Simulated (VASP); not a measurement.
SiO2, 3 atoms in the cell. It takes space group P-3m1 (No. 164, trigonal). Conventional cell: a = 2.631 Å, b = 2.631 Å, c = 4.552 Å, α = 90.00°, β = 90.00°, γ = 120.00°. Si (site symmetry -3m) has 6 O at 1.87 Å within 2.5 Å. O (site symmetry 3m) has 3 Si at 1.87 Å within 2.5 Å. 

| Quantity | Value |
| --- | --- |
| Program | VASP 6.6.1 |
| Task | single point |
| Functional | PBE |
| Dispersion | D3(BJ) |
| Potentials or basis | VASP PAW PBE potentials, release 64 (Si, O) |
| Cutoff | 600 eV |
| k mesh | 6 × 6 × 4 |
| Occupations | gaussian, width 0.1 eV |
| Spin | no spin polarisation |
| Dipole correction | no |
| Further INCAR settings | ALGO = Normal; EDIFF = 1e-06; NBANDS = 15 |

Potentials or basis: VASP PAW PBE potentials, release 64 (Si, O).

Run with:

```bash
$ cat potpaw_PBE.64/Si/POTCAR potpaw_PBE.64/O/POTCAR > POTCAR
$ mpirun -np 1 vasp_std > vasp.out
```

Hardware: 1 thread of Intel Xeon 8481C (shared host).

Task: Estimate the wall time of this run.

Result: It took 5.7 s on 1 thread of Intel Xeon 8481C, with other jobs on the host, peak memory 0.16 GiB. Counts: scf iterations 12, k points 24.
